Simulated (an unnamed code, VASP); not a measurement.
# Si in VASP and in the unnamed code

```
CELL_PARAMETERS angstrom
-3.05641 3.05641 1.91868
3.05641 -3.05641 1.91868
2.59131 2.59131 -1.91868
ATOMIC_POSITIONS crystal
Si 0.17873 0.17873 0.35746
Si 0.82127 0.82127 0.64254
Si 0.17873 0.82127 0.00000
Si 0.82127 0.17873 0.00000
```

Change from the starting cell: engineering shear strain xy -0.1400, equal normal strain along x and y -0.1500.

Alike in both runs: task single point; functional PBEsol; k mesh 10 × 10 × 10; occupations gaussian, width 0.03 eV; no spin polarisation.

|  | VASP | unnamed code |
| --- | --- | --- |
| version | VASP 6.6.1 | unnamed code |
| potentials or method | VASP PAW PBE potentials, release 64 (Si) | scalar-relativistic, plane waves, PAW |
| plane-wave cutoff (eV) | 520 | 420 |
| valence electrons in the cell | 16 | 16 |

|  | VASP | unnamed code | unnamed code less VASP |
| --- | --- | --- | --- |
| gap on the k mesh at the Fermi level (eV) | none | none | - |
| pressure (GPa) | 53.6 | 53.5 | -0.09 |
| traceless stress, the component that is largest in VASP (GPa) | -30.08 | -30.11 | -0.033 |
| rms of the force components (eV/Å) | 3.633 | 3.639 | +0.0058 |

VASP's potentials were made for PBE, not for PBEsol, and the unnamed code warns of the same on its side. Atom by atom the forces differ by 0.007 eV/Å (rms over components). A gap of «none» marks a metal or a gap that the smearing closes. Both programs put the cell under a high pressure, so it lies far from rest at this level.

How long it took:

|  | VASP | unnamed code |
| --- | --- | --- |
| wall time | not given | 9.5 s |
| run on | 1 core | 1 thread |
| processor | AMD EPYC 9R45 (Zen 5) | Intel Xeon Platinum 8375C (Ice Lake) |
| launch command | `mpirun -np 1 vasp_std > vasp.out` | `dft run input.yaml --threads 1 --pin off --max-ram 2048MiB --backend cpu --events-out ev --progress --plain --runs-dir out` |

Each run was timed once on a shared host, so it is rough. A time includes anything else that the run computed. The unnamed code was a development build.
